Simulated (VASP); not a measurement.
Input of a VASP 6.6.1 run:

File POSCAR:

```
CsCl
1.0
    3.7931600000      0.0000000000      0.0000000000
    0.0000000000      3.7931600000      0.0000000000
    0.0000000000      0.0000000000      3.9580800000
Cs Cl
1 1
Direct
    0.0000000000      0.0000000000      0.0000000000
    0.5000000000      0.5000000000      0.5000000000
```

Contents of INCAR.step1:

```
SYSTEM = CsCl
ALGO = Normal ; EDIFF = 1E-5
ENCUT = 550 ; GGA = PE
GGA_COMPAT = .FALSE. ; ISMEAR = 0
LASPH = .TRUE. ; LCHARG = .FALSE.
LREAL = .FALSE. ; LWAVE = .TRUE.
NBANDS = 15 ; NELM = 120
PREC = Accurate ; SIGMA = 0.05
```

INCAR.step2

```
SYSTEM = CsCl
ALGO = Normal ; EDIFF = 1E-6
ENCUT = 550 ; GGA_COMPAT = .FALSE.
ISIF = 2 ; ISMEAR = 0
ISTART = 1 ; LASPH = .TRUE.
LCHARG = .FALSE. ; LMIXTAU = .TRUE.
LREAL = .FALSE. ; LWAVE = .FALSE.
METAGGA = R2SCAN ; NBANDS = 15
NELM = 120 ; PREC = Accurate
SIGMA = 0.05
```

Contents of KPOINTS:

```
k-points
0
G
  6 6 6
  0 0 0
```

Potentials or basis: VASP PAW PBE potentials, release 64 (Cs_sv, Cl).

Launch:

```console
$ cat potpaw_PBE.64/Cs_sv/POTCAR potpaw_PBE.64/Cl/POTCAR > POTCAR
$ cp INCAR.step1 INCAR
$ mpirun -np 1 vasp_std > vasp.out
$ cp INCAR.step2 INCAR
$ mpirun -np 1 vasp_std > vasp.out
```

Task: Predict the pressure.

Result: 7.2 GPa.

Task: What does it give for the band gap on the k mesh?

Result: 5.44 eV.

Stress tensor (GPa, compression positive):
```
7.72 0.00 0.00
0.00 7.72 0.00
0.00 0.00 6.31
```

Caveat: the cell differs from its parent crystal (strain -0.080 along x and y, -0.040 along z); the cell stands under pressure; the PAW data sets were made with another functional, which shifts forces and pressure a little; spin-orbit coupling is left out, which moves the levels of the heavy elements. A k mesh can miss the band edges.

Timing: the r2SCAN single point behind this (2 atoms in its input) needed 3.4 min on one MPI rank of Intel Xeon 8259CL. The host was shared, so the time is rough.
